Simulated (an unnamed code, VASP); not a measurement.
MgCdTeS: VASP beside the unnamed code

```xyz
4
Lattice="4.2069 0.0000 0.0000 -2.1034 3.6433 0.0000 0.0000 0.0000 7.0075" Properties=species:S:1:pos:R:3 pbc="T T T"
Mg    0.0000    2.4288   -0.2736
Cd    0.0000    0.0000    3.0719
Te    2.1034    1.2144    4.5492
S     0.0000    0.0000    0.5654
```

Change from the starting cell: species swapped into the SrAlGeH type (P3m1, No. 156).

Alike in both runs: functional PBE; k mesh 6 × 6 × 4; occupations gaussian, width 0.1 eV; no spin polarisation.

The unnamed code relaxed the structure, and its values are those at the end. VASP's run is a single point on that final structure, the one shown.

|  | VASP | unnamed code |
| --- | --- | --- |
| version | VASP 6.6.1 | unnamed code |
| potentials or method | VASP PAW PBE potentials, release 64 (Mg, Cd, Te, S), cutoff 600 eV | scalar-relativistic, plane waves, PAW |
| valence electrons in the cell | 26 | 52 |

|  | VASP | unnamed code | unnamed code less VASP |
| --- | --- | --- | --- |
| gap on the k mesh at the Fermi level (eV) | 0.85 | 0.85 | +0.007 |
| least direct gap on the mesh (eV) | 0.85 | 0.85 | +0.007 |
| pressure (GPa) | 0.0 | 0.0 | -0.04 |
| rms of the force components (eV/Å) | 0.016 | 0.005 | -0.0107 |

VASP's potentials hold 26 valence electrons a cell and the unnamed code's 52, so a difference there can come from the potentials and not from the codes.

Neither program's run includes spin-orbit coupling.

How long it took:

|  | VASP | unnamed code |
| --- | --- | --- |
| wall time | not given | 41 s |
| run on | 1 core | 1 thread |
| processor | Intel Xeon 8259CL | AMD EPYC 9R45 (Zen 5) |
| launch command | `mpirun -np 1 vasp_std > vasp.out` | `dft run input.yaml --threads 1 --pin off --max-ram 2560MiB --backend cpu --events-out ev --progress --plain --runs-dir out` |

Each run was timed once on a host shared with other jobs, which can slow it. The unnamed code's time covers its whole relaxation, of 12 steps. The unnamed code was a development build. These times show the scale of the cost.
